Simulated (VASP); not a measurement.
# BeSeO4: single point with PBE

BeSeO4:

```xyz
12
Lattice="4.8525 0.0000 0.0000 -2.3495 4.2480 0.0000 -0.1938 -0.3697 8.1182" Properties=species:S:1:pos:R:3 pbc="T T T"
Be    2.3448    1.2225    0.6301
Be    0.0206    2.8099    4.6993
Se    2.4544    1.4161    3.6786
Se   -0.2359    2.2999    7.7155
O     2.9393    1.0066    2.1448
O    -0.7324    4.1259    0.0151
O     1.1919    2.3755    0.6726
O     3.4252    1.1451    7.7488
O    -1.5450    2.7302    4.2453
O     0.8496    1.8454    3.6526
O     2.7864    0.1487    4.6978
O     0.4188    2.2631    6.1928
```

- Program: VASP 6.6.1
- Task: single point
- Functional: PBE
- Potentials or basis: VASP PAW PBE potentials, release 64 (Be, Se, O)
- Cutoff: 520 eV
- k mesh: 4 × 4 × 2
- Occupations: gaussian, width 0.1 eV
- Spin: no spin polarisation

The pressure is 1.0 GPa, the largest force is 0.258 eV/Å and the band gap on the k mesh is 3.91 eV (least direct gap 4.01 eV).

Forces in eV/Å, atoms in the order of the input:
```
Be   0.008 -0.002 -0.002
Be  -0.001  0.002  0.005
Se   0.011 -0.015  0.001
Se   0.000 -0.009 -0.009
O    0.066 -0.054 -0.236
O   -0.098  0.228  0.068
O    0.188 -0.047  0.160
O   -0.184 -0.166  0.018
O    0.128  0.193  0.085
O   -0.248  0.071 -0.002
O    0.043 -0.196  0.148
O    0.088 -0.006 -0.235
```

Levels at points of the mesh, in eV from the valence-band top:
```csv
k point,band 30,band 31,band 32,band 33,band 34,band 35
"(0.00, 0.00, 0.00)",-0.36,-0.29,-0.10,3.91,4.73,7.26
"(0.50, 0.00, 0.00)",-0.36,-0.19,-0.09,4.63,4.96,7.52
"(0.00, 0.50, 0.00)",-0.34,-0.23,-0.14,4.72,4.88,7.46
"(0.50, 0.50, 0.00)",-0.34,-0.25,0.00,4.61,4.79,7.45
"(0.00, 0.00, 0.50)",-0.37,-0.29,-0.16,4.37,4.42,7.12
"(0.50, 0.00, 0.50)",-0.31,-0.22,-0.17,4.66,4.96,7.49
"(0.00, 0.50, 0.50)",-0.31,-0.24,-0.20,4.67,4.97,7.46
"(0.50, 0.50, 0.50)",-0.32,-0.26,-0.24,4.70,4.74,7.65
```

It took 4.1 min on 1 thread of Intel Xeon 8259CL, with other jobs on the host, peak memory 0.33 GiB.

A k mesh can miss the band edges.
